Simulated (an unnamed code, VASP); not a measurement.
CsPbCl3: VASP beside the unnamed code

Contents of INCAR:

```
SYSTEM = CsPbCl3
PREC = Accurate
ENCUT = 520
EDIFF = 1E-6
ISMEAR = 0
SIGMA = 0.01
LREAL = .FALSE.
LASPH = .TRUE.
NELM = 80
ALGO = Normal
ISIF = 2
LWAVE = .FALSE.
LCHARG = .FALSE.
GGA = PE
NBANDS = 30
```

File KPOINTS:

```
Automatic mesh
0
G
  4 4 4
  0 0 0
```

File POSCAR:

```
CsPbCl3
1.0
    3.9765160531      2.2958426137      3.2464188399
   -3.9765160531      2.2958426137      3.2464188399
    0.0000000000     -4.5916852274      3.2464188399
Cs Pb Cl
1 1 3
Direct
    0.5000000000      0.5000000000      0.5000000000
    0.0000000000      0.0000000000      0.0000000000
    0.5000000000      0.0000606403      0.9999393597
    0.0000606403      0.9999393597      0.5000000000
    0.9999393597      0.5000000000      0.0000606403
```

Input for the unnamed code:

```yaml
crystal:
  lattice:
    - [3.9765160531, 2.2958426137, 3.2464188399]
    - [-3.9765160531, 2.2958426137, 3.2464188399]
    - [0.0, -4.5916852274, 3.2464188399]
  atoms:
    - { symbol: Cs, position: [0.5, 0.5, 0.5] }
    - { symbol: Pb, position: [0.0, 0.0, 0.0] }
    - { symbol: Cl, position: [0.5, 6.06403e-05, 0.9999393597] }
    - { symbol: Cl, position: [6.06403e-05, 0.9999393597, 0.5] }
    - { symbol: Cl, position: [0.9999393597, 0.5, 6.06403e-05] }
kpoints:
  mp_grid: { grid: [4, 4, 4] }
hamiltonian:
  xc: pbe
scf:
  occupations: { method: fixed }
  n_extra_bands: 5
output:
  forces: true
  stress: true
  eigenvalues: true
```

Alike in both runs: task single point; functional PBE; k mesh 4 × 4 × 4; no spin polarisation.

|  | VASP | unnamed code |
| --- | --- | --- |
| version | VASP 6.6.1 | unnamed code |
| potentials or method | VASP PAW PBE potentials, release 64 (Cs_sv, Pb_d, Cl) | plane waves, PAW |
| plane-wave cutoff (eV) | 520 | 420 |
| occupations | gaussian, width 0.01 eV | fixed |
| valence electrons in the cell | 44 | 44 |

```tsv
	VASP	unnamed code	unnamed code less VASP
gap on the k mesh at the Fermi level (eV)	1.98	1.97	-0.010
pressure (GPa)	1.5	1.6	+0.05
```

Neither program's run includes spin-orbit coupling.

How long it took:

- unnamed code: 3.2 s of wall time on 2 threads of an Arm Neoverse V1, started by `dft run input.yaml --threads 2 --pin off --max-ram 3686MiB --backend cpu --events-out ev --progress --plain --runs-dir out`.

Each run was timed once on a host shared with other jobs, which can slow it. A run may also have computed things that aren't shown. The unnamed code was a development build.
